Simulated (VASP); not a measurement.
Crystal: Na2AsI.

```
CELL_PARAMETERS angstrom
2.13474 3.69748 0.00000
-2.13474 3.69748 0.00000
-2.13474 1.23249 7.21453
ATOMIC_POSITIONS crystal
As 0.50000 0.00000 0.50000
I 0.00000 0.00000 0.00000
Na 0.23130 0.53740 0.69390
Na 0.76870 0.46260 0.30610
```

Base run:

* Program: VASP 6.6.1
* Functional: r2SCAN
* Dispersion: D3(BJ)
* Potentials or basis: VASP PAW PBE potentials, release 64 (As, I, Na_pv)
* Cutoff: 550 eV
* k mesh: 5 × 5 × 5
* Occupations: tetrahedron
* Spin: no spin polarisation

Its results: band gap on the k mesh zero (bands 13 and 14 overlap by 0.81 eV); pressure 0.7 GPa; largest force 0.939 eV/Å.

Q: The run is repeated on the same cell with these changes: dispersion from D3(BJ) to none; occupations from tetrahedron to methfessel-paxton, width 0.018 eV. What comes out?

A: Band gap on the k mesh zero (bands 13 and 14 overlap by 0.84 eV); pressure 1.4 GPa; largest force 0.915 eV/Å.

Caveats: the PAW data sets were made with another functional, which shifts forces and pressure a little; spin-orbit coupling is left out, which moves the levels of the heavy elements; tetrahedron occupations give inexact forces and stress in metals (at least some runs).

Wall-clock times with 4 atoms in the input: r2SCAN+D3(BJ) single point, 3 min on one MPI rank of Intel Xeon (Emerald Rapids); r2SCAN single point, 4.8 min on one MPI rank of Intel Xeon 8481C. Launch command: `mpirun -np 1 vasp_std > vasp.out`. This isn't a like-for-like benchmark. The hosts were shared with other jobs, which can slow a run.
